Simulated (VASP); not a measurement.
# MoS2 (P6_3/mmc) in VASP: a series of runs

Runs on MoS2. Level: PBE+D3(BJ). Tasks: single point, relaxation of cell and atoms.

Program: VASP 6.6.1. These are calculated values, not measurements. Logs are shortened: lines on timing, memory, paths and dates and some standing lists are left out, and cuts for length are marked.

**The experiment to reproduce.**

From “Multiwavelength excitation Raman Scattering Analysis of bulk and 2 dimensional MoS2: Vibrational properties of atomically thin MoS2 layers”, 2015, arxiv:1506.03228, for a bulk crystal of MoS2 at 300 K: band gap 1.3 eV (indirect).

How close the calculation comes is told below.

### Step 1. The cell of the first run

It takes space group P6_3/mmc (No. 194, hexagonal). The conventional cell has a = 3.149 Å, b = 3.149 Å, c = 12.089 Å, α = 90.00°, β = 90.00°, γ = 120.00°. Mo (site symmetry -6m2) has 6 S at 2.40 Å and 6 Mo at 3.15 Å within 3.2 Å. Within 3.2 Å of S (site symmetry 3m) lie 3 Mo at 2.40 Å and 7 S at 3.13 to 3.15 Å.

### Step 2. Single point, PBE+D3(BJ)

Input file INCAR:

```
PREC = Accurate
ENCUT = 520
EDIFF = 1E-6
ISMEAR = 0
SIGMA = 0.01
LREAL = False
LASPH = True
NELM = 80
ALGO = Normal
ISIF = 2
LWAVE = False
LCHARG = False
GGA = PE
IVDW = 12
NBANDS = 35
```

Input file KPOINTS:

```
regular mesh
0
Gamma
  12 12 3
```

Input file POSCAR:

```
MoS2
1.0
    3.1492970697      0.0000000000      0.0000000000
   -1.5746485349      2.7273712664      0.0000000000
    0.0000000000      0.0000000000     12.0891431924
Mo S
2 4
Direct
    0.3333333333      0.6666666667      0.2500000000
    0.6666666667      0.3333333333      0.7500000000
    0.3333333333      0.6666666667      0.6204767330
    0.6666666667      0.3333333333      0.1204767330
    0.3333333333      0.6666666667      0.8795232670
    0.6666666667      0.3333333333      0.3795232670
```

Potentials or basis: VASP PAW PBE potentials, release 64 (Mo_sv, S).

The run is started by

```bash
$ cat potpaw_PBE.64/Mo_sv/POTCAR potpaw_PBE.64/S/POTCAR > POTCAR
$ mpirun -np 1 vasp_std > vasp.out
```

OUTCAR:

```text
PREC = Accurate
   ENCUT = 520
   EDIFF = 1E-6
   ISMEAR = 0
   LREAL = False
   LASPH = True
   NELM = 80
   ISIF = 2
   GGA = PE
   IVDW = 12
 IVDW          = 12

 ion  position               nearest neighbor table
   1  0.333  0.667  0.250-   4 2.40   6 2.40   4 2.40   6 2.40   4 2.40   6 2.40
   2  0.667  0.333  0.750-   3 2.40   5 2.40   3 2.40   5 2.40   3 2.40   5 2.40
   3  0.333  0.667  0.620-   2 2.40   2 2.40   2 2.40
   4  0.667  0.333  0.120-   1 2.40   1 2.40   1 2.40
   5  0.333  0.667  0.880-   2 2.40   2 2.40   2 2.40
   6  0.667  0.333  0.380-   1 2.40   1 2.40   1 2.40

  LATTYP: Found a hexagonal cell.
 ALAT       =     3.1492970697
 C/A-ratio  =     3.8386798466

  Lattice vectors:

 A1 = (   3.1492970697,   0.0000000000,   0.0000000000)
 A2 = (  -1.5746485349,   2.7273712664,   0.0000000000)
 A3 = (   0.0000000000,   0.0000000000,  12.0891431924)

Analysis of symmetry for initial positions (statically):
=====================================================================
 Subroutine PRICEL returns:
 Original cell was already a primitive cell.

 Routine SETGRP: Setting up the symmetry group for a
 hexagonal supercell.

 Subroutine GETGRP returns: Found 24 space group operations
 (whereof 12 operations were pure point group operations)
 out of a pool of 24 trial point group operations.

The static configuration has the point symmetry D_3d.
 The point group associated with its full space group is D_6h.

Analysis of symmetry for dynamics (positions and initial velocities):
=====================================================================
 Subroutine PRICEL returns:
 Original cell was already a primitive cell.

 Routine SETGRP: Setting up the symmetry group for a
 hexagonal supercell.

 Subroutine GETGRP returns: Found 24 space group operations
 (whereof 12 operations were pure point group operations)
 out of a pool of 24 trial point group operations.

The dynamic configuration has the point symmetry D_3d.
 The point group associated with its full space group is D_6h.

 Subroutine INISYM returns: Found 24 space group operations
 (whereof 12 operations are pure point group operations),
 and found     1 'primitive' translations

----------------------------------------------------------------------------------------

                                     Primitive cell

  volume of cell :     103.8373

  direct lattice vectors                    reciprocal lattice vectors
     3.149297070  0.000000000  0.000000000     0.317531175  0.183326710  0.000000000
    -1.574648535  2.727371266  0.000000000     0.000000000  0.366653419  0.000000000
     0.000000000  0.000000000 12.089143192     0.000000000  0.000000000  0.082718848

  length of vectors
     3.149297070  3.149297070 12.089143192     0.366653419  0.366653419  0.082718848

  position of ions in fractional coordinates (direct lattice)
     0.333333333  0.666666667  0.250000000
     0.666666667  0.333333333  0.750000000
     0.333333333  0.666666667  0.620476733
     0.666666667  0.333333333  0.120476733
     0.333333333  0.666666667  0.879523267
     0.666666667  0.333333333  0.379523267

  ion indices of the primitive-cell ions
   primitive index   ion index
                 1           1
                 2           2
                 3           3
                 4           4
                 5           5
                 6           6

----------------------------------------------------------------------------------------

 KPOINTS: regular mesh

Automatic generation of k-mesh.
 Grid dimensions read from file:
 generate k-points for:   12   12    3

 Generating k-lattice:

  Cartesian coordinates                     Fractional coordinates (reciprocal lattice)
     0.026460931  0.015277226  0.000000000     0.083333333  0.000000000  0.000000000
     0.000000000  0.030554452  0.000000000     0.000000000  0.083333333  0.000000000
     0.000000000  0.000000000  0.027572949     0.000000000  0.000000000  0.333333333

  Length of vectors
     0.030554452  0.030554452  0.027572949

  Shift w.r.t. Gamma in fractional coordinates (k-lattice)
     0.000000000  0.000000000  0.000000000

 Subroutine IBZKPT returns following result:
 ===========================================

 Found     38 irreducible k-points:

 Following reciprocal coordinates:
            Coordinates               Weight
  0.000000  0.000000  0.000000      1.000000
  0.083333  0.000000  0.000000      6.000000
  0.166667  0.000000  0.000000      6.000000
  0.250000  0.000000  0.000000      6.000000
  0.333333  0.000000  0.000000      6.000000
  0.416667  0.000000  0.000000      6.000000
[... 16 lines left out ...]
  0.250000  0.000000  0.333333     12.000000
  0.333333  0.000000  0.333333     12.000000
 [... further k-points ...]
   k-points           NKPTS =     38   k-points in BZ     NKDIM =     38   number of bands    NBANDS=     35
   number of dos      NEDOS =    301   number of ions     NIONS =      6
   total plane-waves  NPLWV =  51840
   dimension x,y,z NGX =    24 NGY =   24 NGZ =   90
   dimension x,y,z NGXF=    48 NGYF=   48 NGZF=  180
   ions per type =               2   4
   NGX,Y,Z   is equivalent  to a cutoff of  12.67, 12.67, 12.38 a.u.
   NGXF,Y,Z  is equivalent  to a cutoff of  25.34, 25.34, 24.75 a.u.
 SYSTEM =  unknown system
   PREC   = accura    normal or accurate (medium, high low for compatibility)
   ISTART =      0    job   : 0-new  1-cont  2-samecut
   ICHARG =      2    charge: 1-file 2-atom 10-const
   ISPIN  =      1    spin polarized calculation?
   LNONCOLLINEAR =      F non collinear calculations
   LSORBIT =      F    spin-orbit coupling
   LASPH  =      T    aspherical Exc in radial PAW
   ENCUT  =  520.0 eV  38.22 Ry    6.18 a.u.   5.86  5.86 22.48*2*pi/ulx,y,z
   NELM   =     80;   NELMIN=  2; NELMDL= -5     # of ELM steps
   EDIFF  = 0.1E-05   stopping-criterion for ELM
   LREAL  =      F    real-space projection
   EDIFFG = 0.1E-04   stopping-criterion for IOM
   NSW    =      0    number of steps for IOM
   IBRION =     -1    ionic relax: 0-MD 1-quasi-New 2-CG
   NFREE  =      0    steps in history (QN), initial steepest desc. (CG)
   ISIF   =      2    stress and relaxation
   ISYM   =      2    0-nonsym 1-usesym 2-fastsym
   POTIM  = 0.5000    time-step for ionic-motion
   TEBEG  =    0.0;   TEEND  =   0.0 temperature during run
   PSTRESS=    0.0 pullay stress
   NELECT =      52.0000    total number of electrons
   NUPDOWN=      -1.0000    fix difference up-down
   EMIN   =  10.00;   EMAX   =-10.00  energy-range for DOS
   EFERMI =   0.00;   METHOD = LEGACY
   ISMEAR =     0;   SIGMA  =   0.01  broadening in eV -4-tet -1-fermi 0-gaus
   EFERMI_NEDOS =   21; number of points for ismear=-14 and -15
   IALGO  =     38    algorithm
   IMIX   =      4    mixing-type and parameters
     AMIX     =   0.40;   BMIX     =  1.00
     AMIX_MAG =   1.60;   BMIX_MAG =  1.00
  volume/ion in A,a.u.               =      17.31       116.79
  Fermi-wavevector in a.u.,A,eV,Ry     =   1.300044  2.456727 22.995412  1.690115
  Thomas-Fermi vector in A             =   2.431269
   LORBIT       =      0    0 simple, 1 ext, 2 COOP (PROOUT), +10 PAW based schemes
   GGA     = PE    functional components
   LHFCALC =     F    Hartree Fock is set to
   AEXX    =    0.0000 exact exchange contribution
   IVDW    =    12    specifies the selected vdW correction
   LEPSILON=     F    determine dielectric tensor
   LRPA    =     F    only Hartree local field effects (RPA)
 non-spin polarized calculation
 Gauss-broadening in eV      SIGMA  =   0.01
  energy-cutoff  :      520.00
  volume of cell :      103.84
 maximum number of plane-waves:      2820
 NGX is ok and might be reduce to    24

 number of electron      52.0000003 magnetization

 Free energy of the ion-electron system (eV)
  ---------------------------------------------------
  ext. energy  EPLUGINS =         0.00000000
  ---------------------------------------------------
  free energy    TOTEN  =       -43.54506320 eV

  energy without entropy =      -43.54506320  energy(sigma->0) =      -43.54506320

 E-fermi :   8.0463     XC(G=0): -11.0153

 val. band max:        7.9483210913   @ k =   0.0000   0.0000   0.0000
 cond. band min:       8.7480072109   @ k =   0.1667   0.1667   0.0000
 fundamental gap:      0.7996861196
 Fermi energy:         8.0462784956

 k-point     1 :       0.0000    0.0000    0.0000
  band No.  band energies     occupation
      1     -53.5898      2.00000
      2     -53.5898      2.00000
      3     -27.7535      2.00000
      4     -27.7534      2.00000
      5     -27.5120      2.00000
      6     -27.5120      2.00000
[... 27 lines left out ...]
     34      10.4025      0.00000
     35      13.5873      0.00000

 k-point     2 :       0.0833    0.0000    0.0000
  band No.  band energies     occupation
      1     -53.5869      2.00000
      2     -53.5869      2.00000
      3     -27.7479      2.00000
      4     -27.7478      2.00000
      5     -27.5405      2.00000
      6     -27.5405      2.00000
[... 27 lines left out ...]
     34      10.2967      0.00000
     35      14.0859      0.00000

 k-point     3 :       0.1667    0.0000    0.0000
  band No.  band energies     occupation
      1     -53.5790      2.00000
      2     -53.5790      2.00000
      3     -27.7326      2.00000
      4     -27.7325      2.00000
      5     -27.6177      2.00000
      6     -27.6177      2.00000
[... 27 lines left out ...]
     34      10.7475      0.00000
     35      15.1043      0.00000

 k-point     4 :       0.2500    0.0000    0.0000
  band No.  band energies     occupation
      1     -53.5682      2.00000
      2     -53.5682      2.00000
      3     -27.7217      2.00000
      4     -27.7217      2.00000
      5     -27.7116      2.00000
      6     -27.7115      2.00000
[... 27 lines left out ...]
     34      11.2320      0.00000
     35      15.3844      0.00000

 k-point     5 :       0.3333    0.0000    0.0000
  band No.  band energies     occupation
      1     -53.5574      2.00000
      2     -53.5574      2.00000
      3     -27.8241      2.00000
      4     -27.8241      2.00000
      5     -27.6905      2.00000
      6     -27.6904      2.00000
[... 638 lines left out ...]
 k-point    22 :       0.1667    0.0000    0.3333
  band No.  band energies     occupation
      1     -53.5790      2.00000
      2     -53.5790      2.00000
      3     -27.7326      2.00000
      4     -27.7325      2.00000
      5     -27.6177      2.00000
      6     -27.6177      2.00000
[... 27 lines left out ...]
     34      10.7156      0.00000
     35      15.1567      0.00000

 k-point    23 :       0.2500    0.0000    0.3333
  band No.  band energies     occupation
      1     -53.5682      2.00000
      2     -53.5682      2.00000
      3     -27.7217      2.00000
      4     -27.7217      2.00000
      5     -27.7116      2.00000
      6     -27.7115      2.00000
[... 27 lines left out ...]
     34      11.1678      0.00000
     35      15.2867      0.00000

 k-point    24 :       0.3333    0.0000    0.3333
  band No.  band energies     occupation
      1     -53.5574      2.00000
      2     -53.5574      2.00000
      3     -27.8241      2.00000
      4     -27.8241      2.00000
      5     -27.6905      2.00000
      6     -27.6904      2.00000
[... 27 lines left out ...]
     34      11.4958      0.00000
     35      14.5170      0.00000

 [... further k-points ...]

------------------------ aborting loop because EDIFF is reached ----------------------------------------

 Edisp (eV)   -2.62532

 E8    (eV) :    -1.0586

  FORCE on cell =-STRESS in cart. coord.  units (eV):
  Direction    XX          YY          ZZ          XY          YZ          ZX
  --------------------------------------------------------------------------------------
  -------------------------------------------------------------------------------------
  Total      -0.08237    -0.08237    -0.12219     0.00000     0.00000     0.00000
  in kB      -1.27093    -1.27093    -1.88529     0.00000     0.00000     0.00000
  external pressure =       -1.48 kB  Pullay stress =        0.00 kB

 VOLUME and BASIS-vectors are now :
 -----------------------------------------------------------------------------
  energy-cutoff  :      520.00
  volume of cell :      103.84
      direct lattice vectors                 reciprocal lattice vectors
     3.149297070  0.000000000  0.000000000     0.317531175  0.183326710  0.000000000
    -1.574648535  2.727371266  0.000000000     0.000000000  0.366653419  0.000000000
     0.000000000  0.000000000 12.089143192     0.000000000  0.000000000  0.082718848

 POSITION                                       TOTAL-FORCE (eV/Angst)
 -----------------------------------------------------------------------------------
     -0.00000      1.81825      3.02229        -0.000000      0.000000      0.000000
      1.57465      0.90912      9.06686         0.000000     -0.000000      0.000000
     -0.00000      1.81825      7.50103        -0.000000     -0.000000      0.013299
      1.57465      0.90912      1.45646         0.000000      0.000000      0.013299
     -0.00000      1.81825     10.63268         0.000000     -0.000000     -0.013299
      1.57465      0.90912      4.58811        -0.000000     -0.000000     -0.013299
 -----------------------------------------------------------------------------------
    total drift:                               -0.000000      0.000000     -0.000000

  FREE ENERGIE OF THE ION-ELECTRON SYSTEM (eV)
  ---------------------------------------------------
  free  energy   TOTEN  =       -46.1703827380 eV

  energy  without entropy=      -46.1703827380  energy(sigma->0) =      -46.17038274
```

It took 55 s on 1 thread of Intel Xeon 6975P-C (Granite Rapids), shared host; peak memory 0.28 GiB.

Results:

```
Free energy                : -46.1704 eV
Pressure                   : -0.1 GPa
Largest force              : 0.013 eV/Å
Band gap on the k mesh     : 0.80 eV (least direct gap 1.70 eV)
Dispersion energy per atom : -0.438 eV
```

Forces on the atoms (eV/Å):
```
Mo   0.000  0.000  0.000
Mo   0.000  0.000  0.000
S    0.000  0.000  0.013
S    0.000  0.000  0.013
S    0.000  0.000 -0.013
S    0.000  0.000 -0.013
```

### Step 3. Relaxation of cell and atoms, PBE+D3(BJ)

This run uses another cell than the first one, of 17.86 Å³/atom.

Input file INCAR:

```
SYSTEM = MoS2
PREC = Accurate
ENCUT = 600
EDIFF = 1E-6
ISMEAR = 0
SIGMA = 0.01
LREAL = .False.
LASPH = .True.
NELM = 100
ALGO = Normal
ISIF = 3
LWAVE = .False.
LCHARG = .False.
GGA = PE
IVDW = 12
IBRION = 2
NSW = 80
EDIFFG = -0.001
```

Input file KPOINTS:

```
regular mesh
0
Gamma
  12 12 3
  0 0 0
```

Input file POSCAR:

```
MoS2
1.0
    3.1690000000      0.0000000000      0.0000000000
   -1.5845000000      2.7444345046      0.0000000000
    0.0000000000      0.0000000000     12.3240000000
Mo S
2 4
Direct
    0.3333333333      0.6666666667      0.2500000000
    0.6666666667      0.3333333333      0.7500000000
    0.3333333333      0.6666666667      0.6230000000
    0.6666666667      0.3333333333      0.1230000000
    0.3333333333      0.6666666667      0.8770000000
    0.6666666667      0.3333333333      0.3770000000
```

Potentials or basis: VASP PAW PBE potentials, release 64 (Mo_sv, S).

The run is started by

```bash
$ cat potpaw_PBE.64/Mo_sv/POTCAR potpaw_PBE.64/S/POTCAR > POTCAR
$ mpirun -np 1 vasp_std > vasp.out
```

Run time: 14 min. Hardware: 1 thread of Intel Xeon 6975P-C (Granite Rapids), shared host; peak memory 0.36 GiB.

Results (log left out):

* Free energy: -46.1731 eV
* Relaxed volume: 17.29 Å³/atom
* Relaxed cell: a = 3.149 Å, b = 3.149 Å, c = 12.082 Å, α = 90.00°, β = 90.00°, γ = 120.00°
* Space group after relaxing (to 0.1 Å): P6_3/mmc (No. 194)
* Energy gained by relaxing: 2.8 meV/atom
* Ionic steps: 17
* Pressure after relaxing: 0.0 GPa
* Band gap on the k mesh: 0.80 eV (least direct gap 1.71 eV)
* Dispersion energy per atom: -0.438 eV

The path:
| step | energy change (eV) | largest force (eV/Å) | pressure (GPa) | volume (Å³) |
| --- | --- | --- | --- | --- |
| 1 | 0.0000 | 0.0753 | -2.05 | 107.18 |
| 2 | 0.0163 | 0.5260 | 3.47 | 103.67 |
| 3 | -0.0088 | 0.1417 | -0.09 | 105.86 |
| 4 | -0.0114 | 0.0580 | -0.06 | 105.44 |
| 5 | -0.0115 | 0.0366 | -0.07 | 105.33 |
| 6 | -0.0130 | 0.0355 | -0.03 | 105.08 |
| 7 | -0.0160 | 0.0313 | 0.07 | 104.31 |
| 8 | -0.0149 | 0.0206 | 0.41 | 102.76 |
| 9 | -0.0168 | 0.0313 | 0.21 | 103.72 |
| 10 | -0.0145 | 0.1359 | -1.02 | 104.15 |
| 11 | -0.0169 | 0.0015 | -0.01 | 103.80 |
| 12 | -0.0169 | 0.0009 | -0.02 | 103.80 |
| 13 | -0.0169 | 0.0005 | -0.03 | 103.78 |
| 14 | -0.0169 | 0.0040 | 0.00 | 103.71 |
| 15 | -0.0169 | 0.0024 | -0.01 | 103.74 |
| 16 | -0.0169 | 0.0096 | 0.07 | 103.68 |
| 17 | -0.0169 | 0.0003 | 0.01 | 103.73 |

Final structure:
```xyz
6
Lattice="3.1485 0.0000 0.0000 -1.5743 2.7267 0.0000 0.0000 0.0000 12.0821" Properties=species:S:1:pos:R:3 pbc="T T T"
Mo    0.0000    1.8178    3.0205
Mo    1.5743    0.9089    9.0616
S     0.0000    1.8178    7.4963
S     1.5743    0.9089    1.4553
S     0.0000    1.8178   10.6268
S     1.5743    0.9089    4.5858
```

Levels at points of the mesh, in eV from the valence-band top:
| k point | band 22 | band 23 | band 24 | band 25 | band 26 | band 27 | band 28 | band 29 | band 30 | band 31 |
| --- | --- | --- | --- | --- | --- | --- | --- | --- | --- | --- |
| (0.00, 0.00, 0.00) | -2.15 | -2.15 | -1.28 | -1.11 | 0.00 | 2.09 | 2.09 | 2.13 | 2.13 | 2.23 |
| (0.50, 0.00, 0.00) | -2.55 | -1.78 | -1.53 | -1.49 | -1.34 | 1.62 | 1.68 | 1.99 | 2.31 | 2.83 |

A k mesh can miss the band edges.

### Step 4. Against experiment

Step 2. Against the measured gap of MoS2, 1.3 eV (indirect; 300 K; “Multiwavelength excitation Raman Scattering Analysis of bulk and 2 dimensional MoS2: Vibrational properties of atomically thin MoS2 layers”, 2015, arxiv:1506.03228), the calculated 0.80 eV is off by -0.50 eV. Spin-orbit coupling on Mo is left out. The value is that of PBE+D3(BJ) on a finite k mesh, which can miss the band edges, without temperature or zero-point motion. Semilocal functionals fall short of measured gaps as a rule.
